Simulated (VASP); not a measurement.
Input of a VASP 6.6.1 run:

INCAR

```
PREC = Accurate
ENCUT = 520
EDIFF = 1E-6
ISMEAR = -1
SIGMA = 0.05
LREAL = Auto
LASPH = True
NELM = 100
ALGO = Normal
ISIF = 2
LWAVE = False
LCHARG = False
GGA = PS
NELECT = 618.0
ISYM = 0
NBANDS = 350
LUSENCCL = False
```

Contents of KPOINTS:

```
Automatic mesh
0
Gamma
  1 1 1
  0.25 0.25 0.25
```

File POSCAR:

```
Sn23O49
1.0
    9.5380920000      0.0000000000      0.0000000000
    0.0000000000      9.5380920000      0.0000000000
    0.0000000000      0.0000000000      9.6363030000
Sn O
23 49
Direct
    0.0031760000      0.9976650000      0.9999640000
    0.9997110000      0.0064930000      0.3307940000
    0.9978290000      0.9996290000      0.6665600000
    0.0001230000      0.5026310000      0.9986800000
    0.9982960000      0.5004820000      0.3328330000
    0.0005860000      0.4996750000      0.6667220000
    0.5001060000      0.0029440000      0.9990420000
    0.5022570000      0.0004130000      0.3332980000
    0.5024690000      0.9997650000      0.6657860000
    0.5057300000      0.5002370000      0.0081060000
    0.5124460000      0.4891580000      0.6668820000
    0.2535490000      0.2573240000      0.1668300000
    0.2483470000      0.2492280000      0.5076570000
    0.2502850000      0.2504890000      0.8363950000
    0.2533750000      0.7499780000      0.1615350000
    0.2423660000      0.7531450000      0.4948220000
    0.2560420000      0.7468460000      0.8302420000
    0.7466190000      0.2551470000      0.1661460000
    0.7492460000      0.2526070000      0.5007690000
    0.7535830000      0.2485320000      0.8346170000
    0.7462000000      0.7478420000      0.1695390000
    0.7485280000      0.7476290000      0.4937230000
    0.7505010000      0.7515560000      0.8318740000
    0.4061700000      0.5097110000      0.3681980000
    0.1545550000      0.1541380000      0.0021990000
    0.1592820000      0.1588580000      0.3337200000
    0.1514400000      0.1528740000      0.6708450000
    0.1452720000      0.6615520000      0.9936100000
    0.1466070000      0.6588670000      0.3295180000
    0.1517400000      0.6558460000      0.6640860000
    0.6602850000      0.1450650000      0.9975470000
    0.6597450000      0.1474770000      0.3338480000
    0.6610660000      0.1450160000      0.6698080000
    0.6589690000      0.6544710000      0.9968000000
    0.6554290000      0.6602180000      0.3327580000
    0.6506840000      0.6569720000      0.6644460000
    0.3479390000      0.3465570000      0.9996190000
    0.3438690000      0.3597600000      0.3485770000
    0.3475970000      0.3439750000      0.6712520000
    0.3401600000      0.8597030000      0.9931060000
    0.3471240000      0.8474740000      0.3338070000
    0.3519900000      0.8405990000      0.6592720000
    0.8567470000      0.3426910000      0.9979210000
    0.8545940000      0.3419320000      0.3333000000
    0.8564270000      0.3409800000      0.6702070000
    0.8483040000      0.8469640000      0.0010900000
    0.8530770000      0.8527280000      0.3315440000
    0.8465390000      0.8461860000      0.6630520000
    0.1019440000      0.4087590000      0.1663330000
    0.0979550000      0.4042890000      0.5008640000
    0.1016340000      0.4077660000      0.8335920000
    0.1028150000      0.9076290000      0.1674400000
    0.0992070000      0.9109560000      0.4986610000
    0.0997500000      0.9026720000      0.8294730000
    0.5989150000      0.3959330000      0.1581010000
    0.6054540000      0.3969940000      0.5125670000
    0.6018830000      0.4001020000      0.8381290000
    0.5938670000      0.9053380000      0.1641400000
    0.5980080000      0.9058420000      0.4999520000
    0.5943440000      0.9007700000      0.8329050000
    0.4049660000      0.1034370000      0.1694090000
    0.4028610000      0.0979150000      0.5003380000
    0.4044490000      0.0980080000      0.8307820000
    0.4002010000      0.6115140000      0.1417970000
    0.3761940000      0.5659720000      0.4960430000
    0.4076860000      0.5926150000      0.8272910000
    0.9064710000      0.1019950000      0.1638640000
    0.9072990000      0.1018580000      0.5004410000
    0.9057490000      0.0941470000      0.8344750000
    0.9041540000      0.5961930000      0.1652170000
    0.9062430000      0.5974940000      0.5009730000
    0.9018420000      0.5966420000      0.8305050000
```

Potentials or basis: VASP PAW PBE potentials, release 64 (Sn_d, O).

Run with:

```sh
$ cat potpaw_PBE.64/Sn_d/POTCAR potpaw_PBE.64/O/POTCAR > POTCAR
$ mpirun -np 1 vasp_std > vasp.out
```

Q: Predict the largest force.

A: 0.341 eV/Å.

Forces in eV/Å, atoms in the order of the input:
```
Sn   0.013  0.007 -0.011
Sn  -0.006  0.006  0.016
Sn  -0.008  0.008 -0.005
Sn   0.004  0.000  0.006
Sn  -0.007 -0.001 -0.008
Sn  -0.001 -0.003  0.004
Sn   0.002  0.009  0.007
Sn   0.014 -0.011 -0.003
Sn   0.005 -0.001 -0.001
Sn  -0.001 -0.020  0.010
Sn  -0.039  0.022 -0.006
Sn   0.037  0.018  0.025
Sn   0.008  0.007 -0.012
Sn  -0.007  0.006  0.005
Sn  -0.003  0.002  0.008
Sn   0.006  0.002  0.006
Sn  -0.001  0.006  0.009
Sn  -0.006  0.020  0.008
Sn   0.015 -0.012 -0.011
Sn   0.012  0.005  0.011
Sn  -0.010 -0.005 -0.023
Sn  -0.008 -0.015  0.021
Sn  -0.013 -0.001 -0.006
O    0.101 -0.071 -0.294
O   -0.015 -0.019  0.004
O   -0.008 -0.012 -0.005
O   -0.013 -0.016  0.003
O   -0.017  0.003 -0.008
O   -0.004 -0.014 -0.001
O   -0.005 -0.006  0.003
O    0.002 -0.015 -0.003
O    0.007 -0.015  0.005
O    0.004 -0.007  0.000
O   -0.003 -0.009 -0.016
O   -0.060 -0.052  0.014
O   -0.013  0.004  0.008
O    0.014  0.015 -0.018
O   -0.018 -0.065 -0.056
O    0.016  0.015  0.002
O   -0.006  0.014 -0.010
O    0.010  0.009  0.001
O    0.006  0.005  0.003
O    0.019  0.002 -0.003
O    0.017 -0.007  0.006
O    0.012 -0.004  0.000
O    0.000 -0.002  0.007
O    0.005  0.002  0.002
O   -0.002 -0.005 -0.010
O    0.011 -0.014  0.002
O    0.024 -0.011 -0.011
O    0.019 -0.016 -0.001
O    0.027 -0.019  0.005
O    0.010  0.002  0.000
O    0.022 -0.023  0.002
O   -0.014 -0.002  0.035
O   -0.009  0.022 -0.036
O   -0.002  0.005  0.017
O    0.020 -0.019 -0.007
O    0.015 -0.018  0.007
O    0.014 -0.012  0.001
O   -0.018  0.007  0.002
O   -0.018  0.009  0.000
O   -0.012  0.014 -0.006
O   -0.007 -0.009  0.015
O   -0.036  0.158  0.300
O    0.003 -0.005 -0.015
O   -0.019  0.027 -0.005
O   -0.020  0.026  0.003
O   -0.016  0.014  0.004
O   -0.015  0.022 -0.002
O   -0.009  0.019  0.009
O   -0.025  0.018 -0.004
```

Caveat: the cell carries a net charge on a neutralising background, which shifts energy and pressure; the PAW data sets were made with another functional, which shifts forces and pressure a little.

The PBEsol single point behind this (72 atoms in its input) needed 6.4 min of wall time on one NVIDIA H100 GPU, with one MPI rank of AMD EPYC 7R13 (Zen 3). The host and GPU were shared with other jobs, which can slow a run.
